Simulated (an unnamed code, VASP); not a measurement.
# CuO: VASP beside the unnamed code

Contents of INCAR:

```
ALGO = Normal
EDIFF = 1E-8
ENCUT = 520
GGA = PE
ISIF = 2
ISMEAR = -1
LASPH = T
LCHARG = F
LEFG = T
LREAL = F
LWAVE = F
NBANDS = 16
NELM = 80
PREC = Accurate
SIGMA = 0.08
```

Contents of KPOINTS:

```
k-points
0
Gamma
  12 12 12
```

File POSCAR:

```
CuO
1.0
    2.6368332336     -0.0395524985      0.0000000000
   -0.0395524985      2.6368332336      0.0000000000
    0.0000000000      0.0000000000      2.6368332336
Cu O
1 1
Direct
    0.0000000000      0.0000000000      0.0000000000
    0.5000000000      0.5000000000      0.5000000000
```

Input for the unnamed code:

```yaml
crystal:
  lattice:
    - [2.6368332336, -0.0395524985, 0.0]
    - [-0.0395524985, 2.6368332336, 0.0]
    - [0.0, 0.0, 2.6368332336]
  atoms:
    - { symbol: Cu, position: [0.0, 0.0, 0.0] }
    - { symbol: O, position: [0.5, 0.5, 0.5] }
kpoints:
  mp_grid: { grid: [12, 12, 12] }
scf:
  occupations: { method: fermi_dirac, width: 0.08 }
hamiltonian:
  xc: pbe
  pseudopotentials: { kind: all_electron, datasets: crystal }
output:
  forces: true
  stress: true
  eigenvalues: true
  efg: { contact_densities: true }
```

Change from the starting cell: xy shear strain of -3 %, crystal datasets.

Alike in both runs: task electric field gradients; functional PBE; k mesh 12 × 12 × 12; occupations fermi-dirac, width 0.08 eV; no spin polarisation.

|  | VASP | unnamed code |
| --- | --- | --- |
| version | VASP 6.6.1 | unnamed code |
| potentials or method | VASP PAW PBE potentials, release 64 (Cu, O), cutoff 520 eV | all-electron PAW with datasets made for the crystal, scalar-relativistic |

|  | VASP | unnamed code | unnamed code less VASP |
| --- | --- | --- | --- |
| pressure (GPa) | 0.2 | 0.0 | -0.11 |
| traceless stress, the component that is largest in VASP (GPa) | -2.35 | -2.44 | -0.082 |
| size of Vzz on the site where it differs most (V/Å²) | 6.8 | 6.2 | -0.62 |

The unnamed code ran all-electron here, and VASP with PAW potentials.

Cost of the runs:

|  | VASP | unnamed code |
| --- | --- | --- |
| wall time | not given | 22 s |
| run on | 1 core | 1 thread |
| processor | Intel Xeon 6975P-C (Granite Rapids) | Arm Neoverse V2 |
| launch command | `mpirun -np 1 vasp_std > vasp.out` | `dft run input.yaml --threads 1 --pin off --max-ram 2048MiB --backend cpu --events-out ev --progress --plain --runs-dir out` |

Each time is that of a single run on a host shared with other jobs, which can slow it. A run may also have computed things that aren't shown. The unnamed code was a development build. These times show the scale of the cost.
